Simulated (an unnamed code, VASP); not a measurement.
## Mo in VASP and in the unnamed code

```
CELL_PARAMETERS angstrom
-1.55618 1.55618 1.55618
1.55618 -1.55618 1.55618
1.55618 1.55618 -1.55618
ATOMIC_POSITIONS crystal
Mo 0.00000 0.00000 0.00000
```

Alike in both runs: functional LDA; k mesh 8 × 8 × 8; occupations gaussian, width 0.1 eV; no spin polarisation.

The unnamed code relaxed the structure, and its values are those at the end. VASP's run is a single point on that final structure, the one shown.

|  | VASP | unnamed code |
| --- | --- | --- |
| version | VASP 6.6.1 | unnamed code |
| potentials or method | VASP PAW LDA potentials, release 64 (Mo_sv), cutoff 520 eV | scalar-relativistic, plane waves, PAW |
| valence electrons in the cell | 14 | 14 |

The unnamed code gave:

* gap on the k mesh at the Fermi level (eV): none
* pressure (GPa): 0.2

Estimate VASP's values.

gap on the k mesh at the Fermi level (eV): none; pressure (GPa): 1.3.

LDA's correlation is that of Perdew and Zunger in VASP and of Perdew and Wang (1992) in the unnamed code. A gap of «none» marks a metal or a gap that the smearing closes.

Cost of the runs:

|  | VASP | unnamed code |
| --- | --- | --- |
| wall time | not given | 1 s |
| run on | 1 core | 4 threads |
| processor | AMD EPYC 7R13 | AMD EPYC 7R43 (Zen 3) |
| launch command | `mpirun -np 1 vasp_std > vasp.out` | `dft run input.yaml --threads 4 --pin off --max-ram 10240MiB --backend cpu --events-out ev --progress --plain --runs-dir out` |

Each run was timed once on a shared host, so it is rough. The unnamed code's time covers its whole relaxation, of 5 steps. The unnamed code was a development build. These times show the scale of the cost.
